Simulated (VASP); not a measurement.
Here is a VASP 6.6.1 calculation.

Contents of INCAR:

```
  PREC = Accurate
  ENCUT = 600
  EDIFF = 1E-6
  ISMEAR = 0
  SIGMA = 0.02
  LREAL = F
  LASPH = T
  NELM = 120
  ALGO = Normal
  ISIF = 2
  LWAVE = F
  LCHARG = F
  GGA = PS
  NBANDS = 69
  GGA_COMPAT = F
```

File KPOINTS:

```
regular mesh
0
Gamma
  8 4 6
```

POSCAR

```
V2O5
1.0
    3.5373999158      0.0000000000      0.0000000000
    0.0000000000     11.5121677054      0.0000000000
    0.0000000000      0.0000000000      4.3683823556
V O
4 10
Direct
    0.0000000000      0.8514126570      0.1124651644
    0.0000000000      0.1485873430      0.1124651644
    0.5000000000      0.3514126570      0.8875348356
    0.5000000000      0.6485873430      0.8875348356
    0.0000000000      0.8537281289      0.4736770166
    0.0000000000      0.1462718711      0.4736770166
    0.5000000000      0.3537281289      0.5263229834
    0.5000000000      0.6462718711      0.5263229834
    0.0000000000      0.6815694295      0.9937310391
    0.0000000000      0.3184305705      0.9937310391
    0.5000000000      0.1815694295      0.0062689609
    0.5000000000      0.8184305705      0.0062689609
    0.0000000000      0.0000000000      1.0064692808
    0.5000000000      0.5000000000     -0.0064692808
```

Potentials or basis: VASP PAW PBE potentials, release 64 (V_sv, O).

Command:

```sh
$ cat potpaw_PBE.64/V_sv/POTCAR potpaw_PBE.64/O/POTCAR > POTCAR
$ mpirun -np 1 vasp_std > vasp.out
```

(1) Predict the largest force.

(2) Estimate the pressure.

(3) What does it give for the band gap on the k mesh?

Answers

(1) 0.515 eV/Å.

(2) 1.0 GPa.

(3) 1.80 eV (least direct gap 2.06 eV).

Caveat: the PAW data sets were made with another functional, which shifts forces and pressure a little.

Timing: the PBEsol single point behind this (14 atoms in its input) took 9.9 min (wall time) on one MPI rank of AMD EPYC 9R45 (Zen 5). The host was shared, so the time is rough.
